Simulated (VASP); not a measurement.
A run of VASP 6.6.1:

Contents of INCAR:

```
PREC     = Accurate       # precision mode
ENCUT    = 500            # plane-wave cutoff, eV
EDIFF    = 1E-6           # SCF threshold, eV
ISMEAR   = 1              # smearing method
SIGMA    = 0.1            # smearing width, eV
LREAL    = F              # projectors in reciprocal space
LASPH    = T              # aspherical terms in the spheres
NELM     = 120            # most SCF steps
ALGO     = Normal         # electronic algorithm
ISIF     = 2              # what is computed and relaxed
LWAVE    = F              # write WAVECAR
LCHARG   = F              # write CHGCAR
GGA      = PS             # functional
NBANDS   = 12             # bands
GGA_COMPAT= F
```

The input KPOINTS:

```
regular mesh
0
Gamma
  20 20 20
```

File POSCAR:

```
Ta
1.0
   -1.6408221262      1.6408221262      1.6408221262
    1.6408221262     -1.6408221262      1.6408221262
    1.6408221262      1.6408221262     -1.6408221262
Ta
1
Direct
    0.0000000000      0.0000000000      0.0000000000
```

Potentials or basis: VASP PAW PBE potentials, release 64 (Ta_pv).

Run with:

```sh
$ cat potpaw_PBE.64/Ta_pv/POTCAR > POTCAR
$ mpirun -np 1 vasp_std > vasp.out
```

Hardware: 1 thread of Intel Xeon 8481C, on a shared host.

**Question.** Estimate the wall time of this run.

**Answer.** Run time: 30 s on 1 thread of Intel Xeon 8481C (shared host), peak memory 0.18 GiB. Counts: scf iterations 11, k points 256.
